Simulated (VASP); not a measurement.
# NiH2Cl (Amm2) in VASP: further runs

NiH2Cl is run at these levels: PBE; tasks: single point, relaxation of cell and atoms.

All numbers are computed with VASP 6.6.1; they aren't measurements. Logs are shortened: lines on timing, memory, paths and dates and some standing lists are left out, and cuts for length are marked.

## 1. The cell of the first run

The structure is orthorhombic, space group Amm2 (No. 38). Conventional cell: a = 4.078 Å, b = 5.697 Å, c = 5.325 Å, α = 90.00°, β = 90.00°, γ = 90.00°. Within 2.2 Å of Ni (site symmetry mm2) lie 2 H at 1.65 Å and 2 Cl at 2.17 Å. H (site symmetry m) has 1 H at 0.84 Å within 1.1 Å. Cl (site symmetry mm2) has 2 Ni at 2.17 Å within 2.9 Å.

The cell was generated, and may not be a known phase.

## 2. Single point, PBE, collinear spin, ferromagnetic start

INCAR

```
PREC = Accurate
ENCUT = 520
EDIFF = 1E-7
ISMEAR = 0
SIGMA = 0.1
LREAL = F
LASPH = T
NELM = 150
ALGO = Normal
ISIF = 2
LWAVE = F
LCHARG = F
ISPIN = 2
MAGMOM = 2 0 0 0
LORBIT = 11
LMAXMIX = 4
GGA = PE
NBANDS = 22
```

KPOINTS

```
regular mesh
0
Gamma
  4 4 4
```

POSCAR

```
NiH2Cl
1.0
    4.0781198540      0.0000000000      0.0000000000
    0.0000000000      2.8483761687      2.6627163255
    0.0000000000     -2.8483761687      2.6627163255
Ni H Cl
1 2 1
Direct
    0.5000000000      0.6716563503      0.6716563503
    0.5000000000      0.4457650444      0.2985166968
    0.5000000000      0.2985166968      0.4457650444
    0.0000000000      0.8090619285      0.8090619285
```

Potentials or basis: VASP PAW PBE potentials, release 64 (Ni, H, Cl).

Command:

```sh
$ cat potpaw_PBE.64/Ni/POTCAR potpaw_PBE.64/H/POTCAR potpaw_PBE.64/Cl/POTCAR > POTCAR
$ mpirun -np 1 vasp_std > vasp.out
```

OUTCAR:

```text
PREC = Accurate
   ENCUT = 520
   EDIFF = 1E-7
   ISMEAR = 0
   LREAL = F
   LASPH = T
   NELM = 150
   ISIF = 2
   ISPIN = 2
   LORBIT = 11
   GGA = PE

 ion  position               nearest neighbor table
   1  0.500  0.672  0.672-   2 1.65   3 1.65   4 2.17   4 2.17
   2  0.500  0.446  0.299-   3 0.84   1 1.65
   3  0.500  0.299  0.446-   2 0.84   1 1.65
   4  0.000  0.809  0.809-   1 2.17   1 2.17

  LATTYP: Found a base centered orthorhombic cell.
 ALAT       =     5.3254326510
 B/A-ratio  =     1.0697257314
 C/A-ratio  =     0.7657818850

  Lattice vectors:

 A1 = (   0.0000000000,   2.8483761687,   2.6627163255)
 A2 = (   0.0000000000,  -2.8483761687,   2.6627163255)
 A3 = (   4.0781198540,   0.0000000000,   0.0000000000)

Analysis of symmetry for initial positions (statically):
=====================================================================
 Subroutine PRICEL returns:
 Original cell was already a primitive cell.

 Routine SETGRP: Setting up the symmetry group for a
 base centered orthorhombic supercell.

 Subroutine GETGRP returns: Found  4 space group operations
 (whereof  4 operations were pure point group operations)
 out of a pool of  8 trial point group operations.

The static configuration has the point symmetry C_2v.

Analysis of symmetry for dynamics (positions and initial velocities):
=====================================================================
 Subroutine PRICEL returns:
 Original cell was already a primitive cell.

 Routine SETGRP: Setting up the symmetry group for a
 base centered orthorhombic supercell.

 Subroutine GETGRP returns: Found  4 space group operations
 (whereof  4 operations were pure point group operations)
 out of a pool of  8 trial point group operations.

The dynamic configuration has the point symmetry C_2v.

Analysis of structural, dynamic, and magnetic symmetry:
=====================================================================
 Subroutine PRICEL returns:
 Original cell was already a primitive cell.

 Routine SETGRP: Setting up the symmetry group for a
 base centered orthorhombic supercell.

 Subroutine GETGRP returns: Found  4 space group operations
 (whereof  4 operations were pure point group operations)
 out of a pool of  8 trial point group operations.

The overall configuration has the point symmetry C_2v.

 Subroutine INISYM returns: Found  4 space group operations
 (whereof  4 operations are pure point group operations),
 and found     1 'primitive' translations

----------------------------------------------------------------------------------------

                                     Primitive cell

  volume of cell :      61.8603

  direct lattice vectors                    reciprocal lattice vectors
     4.078119854  0.000000000  0.000000000     0.245211037  0.000000000  0.000000000
     0.000000000  2.848376169  2.662716325     0.000000000  0.175538612  0.187778170
     0.000000000 -2.848376169  2.662716325     0.000000000 -0.175538612  0.187778170

  length of vectors
     4.078119854  3.899141576  3.899141576     0.245211037  0.257049500  0.257049500

  position of ions in fractional coordinates (direct lattice)
     0.500000000  0.671656350  0.671656350
     0.500000000  0.445765044  0.298516697
     0.500000000  0.298516697  0.445765044
     0.000000000  0.809061929  0.809061929

  ion indices of the primitive-cell ions
   primitive index   ion index
                 1           1
                 2           2
                 3           3
                 4           4

----------------------------------------------------------------------------------------

 KPOINTS: regular mesh

Automatic generation of k-mesh.
 Grid dimensions read from file:
 generate k-points for:    4    4    4

 Generating k-lattice:

  Cartesian coordinates                     Fractional coordinates (reciprocal lattice)
     0.061302759  0.000000000  0.000000000     0.250000000  0.000000000  0.000000000
     0.000000000  0.043884653  0.046944543     0.000000000  0.250000000 -0.000000000
     0.000000000 -0.043884653  0.046944543     0.000000000 -0.000000000  0.250000000

  Length of vectors
     0.061302759  0.064262375  0.064262375

  Shift w.r.t. Gamma in fractional coordinates (k-lattice)
     0.000000000  0.000000000  0.000000000

 Subroutine IBZKPT returns following result:
 ===========================================

 Found     21 irreducible k-points:

 Following reciprocal coordinates:
            Coordinates               Weight
  0.000000  0.000000  0.000000      1.000000
  0.250000  0.000000  0.000000      2.000000
  0.500000  0.000000  0.000000      1.000000
  0.000000  0.250000 -0.000000      4.000000
  0.250000  0.250000 -0.000000      8.000000
  0.500000  0.250000 -0.000000      4.000000
[... 13 lines left out ...]
  0.250000  0.500000  0.500000      2.000000
  0.500000  0.500000  0.500000      1.000000
[... 101 lines left out ...]
      1     -14.4203      1.00000
      2      -7.3208      1.00000
      3      -4.5825      1.00000
      4      -2.1760      1.00000
      5      -2.0154      1.00000
      6      -0.6284      1.00000
[... 13 lines left out ...]
     20      16.0494      0.00000
     21      16.2196      0.00000
[... 385 lines left out ...]
 k-point    20 :       0.2500    0.5000    0.5000
  band No.  band energies     occupation
      1     -14.3433      1.00000
      2      -6.6249      1.00000
      3      -4.3504      1.00000
      4      -2.9391      1.00000
      5      -2.9269      1.00000
      6      -0.4571      1.00000
[... 13 lines left out ...]
     20      16.2851      0.00000
     21      17.0775      0.00000

 k-point    21 :       0.5000    0.5000    0.5000
  band No.  band energies     occupation
      1     -14.2411      1.00000
      2      -6.5854      1.00000
      3      -4.7584      1.00000
      4      -2.9728      1.00000
      5      -2.7050      1.00000
      6      -0.4395      1.00000
[... 13 lines left out ...]
     20      16.5863      0.00000
     21      17.5136      0.00000
 Fermi energy:         1.3373126920

 spin component 2

 k-point     1 :       0.0000    0.0000    0.0000
  band No.  band energies     occupation
      1     -14.5397      1.00000
      2      -6.8331      1.00000
      3      -3.7666      1.00000
      4      -2.3640      1.00000
      5      -1.8632      1.00000
      6       0.2113      1.00000
[... 13 lines left out ...]
     20      14.3465      0.00000
     21      17.3408      0.00000

 k-point     2 :       0.2500    0.0000    0.0000
  band No.  band energies     occupation
      1     -14.4267      1.00000
      2      -7.0028      1.00000
      3      -4.0736      1.00000
      4      -2.0203      1.00000
      5      -1.9149      1.00000
      6      -0.0344      1.00000
[... 13 lines left out ...]
     20      15.1697      0.00000
     21      17.3557      0.00000

 k-point     3 :       0.5000    0.0000    0.0000
  band No.  band energies     occupation
      1     -14.3068      1.00000
      2      -7.2049      1.00000
      3      -4.2707      1.00000
      4      -1.9696      1.00000
      5      -1.8205      1.00000
      6      -0.1158      1.00000
[... 13 lines left out ...]
     20      16.0575      0.00000
     21      16.5380      0.00000
[... 385 lines left out ...]
 k-point    20 :       0.2500    0.5000    0.5000
  band No.  band energies     occupation
      1     -14.2258      1.00000
      2      -6.4698      1.00000
      3      -4.1523      1.00000
      4      -2.8048      1.00000
      5      -2.6948      1.00000
      6       0.2215      1.00000
[... 13 lines left out ...]
     20      16.4106      0.00000
     21      17.1981      0.00000

 k-point    21 :       0.5000    0.5000    0.5000
  band No.  band energies     occupation
      1     -14.1261      1.00000
      2      -6.4283      1.00000
      3      -4.5453      1.00000
      4      -2.8088      1.00000
      5      -2.5320      1.00000
      6       0.1525      1.00000
[... 13 lines left out ...]
     20      16.7171      0.00000
     21      17.5658      0.00000
 [bands above 21 left out]

------------------------ aborting loop because EDIFF is reached ----------------------------------------

  FORCE on cell =-STRESS in cart. coord.  units (eV):
  Direction    XX          YY          ZZ          XY          YZ          ZX
  --------------------------------------------------------------------------------------
  -------------------------------------------------------------------------------------
  Total       -0.0165418      0.0332594      0.0381664      0.0000000      0.0000000      0.0000000
  in kB       -0.4284315      0.8614144      0.9885067      0.0000000      0.0000000      0.0000000
  external PRESSURE =       0.4738299 kB  Pullay stress =       0.0000000 kB

 VOLUME and BASIS-vectors are now :
 -----------------------------------------------------------------------------
  energy-cutoff  :      520.00
  volume of cell :       61.86
      direct lattice vectors                 reciprocal lattice vectors
     4.078119854  0.000000000  0.000000000     0.245211037  0.000000000  0.000000000
     0.000000000  2.848376169  2.662716325     0.000000000  0.175538612  0.187778170
     0.000000000 -2.848376169  2.662716325     0.000000000 -0.175538612  0.187778170

 POSITION                                       TOTAL-FORCE (eV/Angst)
 -----------------------------------------------------------------------------------
      2.03906      0.00000      3.57686         0.000000      0.000000      0.033951
      2.03906      0.41942      1.98181         0.000000     -0.002547     -0.023753
      2.03906     -0.41942      1.98181         0.000000      0.002547     -0.023753
      0.00000      0.00000      4.30860         0.000000      0.000000      0.013554
 -----------------------------------------------------------------------------------
    total drift:                                0.000000      0.000001      0.000146

  FREE ENERGIE OF THE ION-ELECTRON SYSTEM (eV)
  ---------------------------------------------------
  free  energy   TOTEN  =       -14.0177303107 eV

  energy  without entropy=      -14.0080576052  energy(sigma->0) =      -14.01289396

 total charge

# of ion       s       p       d       tot
------------------------------------------
    1        0.378   0.389   8.455   9.221
    2        0.560   0.032   0.000   0.592
    3        0.560   0.032   0.000   0.592
    4        1.588   3.529   0.000   5.117
--------------------------------------------------
tot          3.086   3.983   8.455  15.524

 magnetization (x)

# of ion       s       p       d       tot
------------------------------------------
    1        0.006   0.010   0.832   0.848
    2        0.009   0.001   0.000   0.009
    3        0.009   0.001   0.000   0.009
    4        0.002   0.086   0.000   0.088
--------------------------------------------------
tot          0.025   0.097   0.832   0.954
```

It took 2.1 min on 1 thread of Intel Xeon 8259CL, shared host; peak memory 0.21 GiB.

Results:

| Property | Result |
| --- | --- |
| Free energy | -14.0177 eV |
| Pressure | 0.0 GPa |
| Largest force | 0.034 eV/Å |
| Band gap on the k mesh | zero (filled and empty bands overlap) |
| Net moment | 1.00 μB per cell |
| Site moments | Ni +0.85; H +0.01; Cl +0.09 μB |
| Valence electrons inside the program's atomic spheres | Ni 9.22; H 0.59; Cl 5.12 |

Forces in eV/Å, atoms in the order of the input:
```
Ni   0.000  0.000  0.034
H    0.000 -0.003 -0.024
H    0.000  0.003 -0.024
Cl   0.000  0.000  0.014
```

Stress tensor (GPa, compression positive):
```
-0.04  0.00  0.00
 0.00  0.09  0.00
 0.00  0.00  0.10
```

Levels at points of the mesh, in eV from the Fermi level:
Spin up:
| k point | band 6 | band 7 | band 8 | band 9 | band 10 | band 11 | band 12 | band 13 | band 14 | band 15 |
| --- | --- | --- | --- | --- | --- | --- | --- | --- | --- | --- |
| (0.00, 0.00, 0.00) | -1.59 | -1.53 | -1.44 | -1.00 | -0.57 | 3.38 | 6.00 | 6.41 | 6.97 | 9.26 |
| (0.50, 0.00, 0.00) | -1.97 | -1.66 | -1.44 | -1.17 | -0.68 | 4.53 | 6.13 | 7.08 | 7.54 | 7.82 |
| (0.00, 0.50, 0.00) | -1.72 | -1.58 | -1.18 | -0.90 | -0.71 | 1.78 | 6.27 | 7.55 | 7.81 | 8.14 |
| (0.50, 0.50, 0.00) | -2.05 | -1.75 | -1.59 | -1.07 | -0.67 | 3.80 | 6.33 | 7.08 | 7.80 | 8.35 |
| (0.00, 0.50, 0.50) | -1.63 | -1.43 | -1.22 | -0.85 | -0.83 | 2.89 | 3.88 | 5.89 | 7.90 | 8.83 |
| (0.50, 0.50, 0.50) | -1.78 | -1.62 | -1.42 | -0.88 | -0.66 | 1.19 | 4.15 | 5.70 | 8.83 | 11.23 |
Spin down:
```
           k point  band 7  band 8  band 9  band 10  band 11  band 12
(0.00, 0.00, 0.00)   -0.77   -0.74   -0.61     0.86     3.71     6.07
(0.50, 0.00, 0.00)   -1.25   -0.70   -0.02     0.22     4.58     6.24
(0.00, 0.50, 0.00)   -0.85   -0.54   -0.52     0.67     2.12     6.45
(0.50, 0.50, 0.00)   -1.16   -0.50   -0.42     0.01     3.97     6.45
(0.00, 0.50, 0.50)   -0.86   -0.45   -0.45     0.57     2.93     4.21
(0.50, 0.50, 0.50)   -0.85   -0.32   -0.17     0.05     1.19     4.33
```

Caveat: the k points lie up to 0.40 Å⁻¹ apart; a cell with one magnetic atom can't hold antiferromagnetic order, which such compounds often take.

## 3. Relaxation of cell and atoms, PBE, collinear spin, ferromagnetic start

This run uses another cell than the first one, of 14.45 Å³/atom.

INCAR

```
  PREC = Accurate
  ENCUT = 600
  EDIFF = 1E-6
  ISMEAR = 0
  SIGMA = 0.1
  LREAL = F
  LASPH = T
  NELM = 150
  ALGO = Normal
  ISIF = 3
  LWAVE = F
  LCHARG = F
  ISPIN = 2
  MAGMOM = 2 0 0 0
  LORBIT = 11
  LMAXMIX = 4
  GGA = PE
  IBRION = 2
  NSW = 90
  EDIFFG = -0.04
```

KPOINTS

```
Automatic mesh
0
Gamma
  4 4 4
```

POSCAR

```
NiH2Cl
1.0
    4.1076366933      0.0000000000      0.0000000000
    0.0000000000      2.6297947967      2.6761706361
    0.0000000000     -2.6297947967      2.6761706361
Ni H Cl
1 2 1
Direct
    0.5000000000      0.6721523916      0.6721523916
    0.5000000000      0.4541178258      0.2936063006
    0.5000000000      0.2936063006      0.4541178258
    0.0000000000      0.8051235020      0.8051235020
```

Potentials or basis: VASP PAW PBE potentials, release 64 (Ni, H, Cl).

Command:

```sh
$ cat potpaw_PBE.64/Ni/POTCAR potpaw_PBE.64/H/POTCAR potpaw_PBE.64/Cl/POTCAR > POTCAR
$ mpirun -np 1 vasp_std > vasp.out
```

Wall time 8.8 min (1 thread of Intel Xeon 8259CL, shared host); peak memory 0.23 GiB.

Results (log left out):

```yaml
Free_energy: -14.0176 eV
Relaxed_volume: 15.80 Å³/atom
Relaxed_cell: a = 4.078 Å, b = 3.943 Å, c = 3.943 Å, α = 94.35°, β = 90.00°, γ = 90.00°
Space_group_after_relaxing_to_0.1_Å: Amm2 (No. 38)
Energy_gained_by_relaxing: 3.0 meV/atom
Ionic_steps: 17
Pressure_after_relaxing: 0.1 GPa
Largest_force_after_relaxing: 0.037 eV/Å
Band_gap_on_the_k_mesh: zero (filled and empty bands overlap)
Net_moment: 1.00 μB per cell
Site_moments: Ni +0.85; H +0.01; Cl +0.09 μB
Valence_electrons_inside_the_program's_atomic_spheres: Ni 9.22; H 0.59; Cl 5.12
```

Forces on the atoms (eV/Å):
```
Ni   0.000  0.000 -0.005
H    0.000  0.012 -0.016
H    0.000 -0.012 -0.016
Cl   0.000  0.000  0.037
```

Stress tensor (GPa, compression positive):
```
-0.06  0.00  0.00
 0.00  0.10  0.00
 0.00  0.00  0.14
```

Step by step:
```tsv
step	energy change (eV)	largest force (eV/Å)	pressure (GPa)	volume (Å³)
1	0.0000	0.0531	0.31	57.82
2	-0.0008	0.0846	0.14	58.05
3	-0.0009	0.1203	0.10	58.13
4	-0.0015	0.1113	0.10	58.27
5	-0.0030	0.0832	0.02	58.68
6	-0.0050	0.1030	-0.01	59.51
7	-0.0049	0.1843	-0.06	61.17
8	-0.0056	0.1405	-0.04	60.40
9	-0.0065	0.1392	-0.06	60.64
10	-0.0086	0.1309	-0.10	61.34
11	-0.0106	0.1265	-0.18	62.74
12	-0.0117	0.0592	0.09	63.17
13	-0.0117	0.0444	0.04	63.12
14	-0.0117	0.0451	0.00	63.11
15	-0.0114	0.0612	-0.07	62.92
16	-0.0117	0.0453	0.03	63.10
17	-0.0119	0.0373	0.06	63.20
```

Final structure:
```
Ni H Cl
1.0
     4.07785    0.00000    0.00000
     0.00000    2.89153    2.68000
     0.00000   -2.89153    2.68000
Ni H Cl
1 2 1
Direct
  0.50000 0.67179 0.67179
  0.50000 0.44545 0.30103
  0.50000 0.30103 0.44545
  0.00000 0.80672 0.80672
```

Levels at points of the mesh, in eV from the Fermi level:
Spin up:
```csv
k point,band 7,band 8,band 9,band 10,band 11,band 12,band 13,band 14
"(0.00, 0.00, 0.00)",-1.55,-1.43,-1.01,-0.59,3.31,5.90,6.34,6.97
"(0.50, 0.00, 0.00)",-1.65,-1.44,-1.18,-0.69,4.49,6.12,6.96,7.37
"(0.00, 0.50, 0.00)",-1.60,-1.18,-0.92,-0.71,1.80,6.13,7.50,7.85
"(0.50, 0.50, 0.00)",-1.73,-1.58,-1.07,-0.69,3.76,6.27,6.99,7.70
"(0.00, 0.50, 0.50)",-1.43,-1.20,-0.85,-0.85,2.90,3.82,5.85,7.89
"(0.50, 0.50, 0.50)",-1.61,-1.43,-0.89,-0.67,1.24,4.18,5.70,8.76
```
Spin down:
```csv
k point,band 7,band 8,band 9,band 10,band 11,band 12
"(0.00, 0.00, 0.00)",-0.77,-0.75,-0.61,0.84,3.63,5.97
"(0.50, 0.00, 0.00)",-1.23,-0.70,-0.01,0.19,4.54,6.22
"(0.00, 0.50, 0.00)",-0.84,-0.55,-0.53,0.67,2.13,6.31
"(0.50, 0.50, 0.00)",-1.15,-0.49,-0.43,0.02,3.92,6.38
"(0.00, 0.50, 0.50)",-0.87,-0.47,-0.47,0.57,2.94,4.15
"(0.50, 0.50, 0.50)",-0.86,-0.33,-0.18,0.06,1.24,4.35
```

Caveat: the k points lie up to 0.40 Å⁻¹ apart in the final cell; a cell with one magnetic atom can't hold antiferromagnetic order, which such compounds often take. With open d or f shells a metallic result of PBE can be an artefact of self-interaction; +U or a hybrid may open a gap.
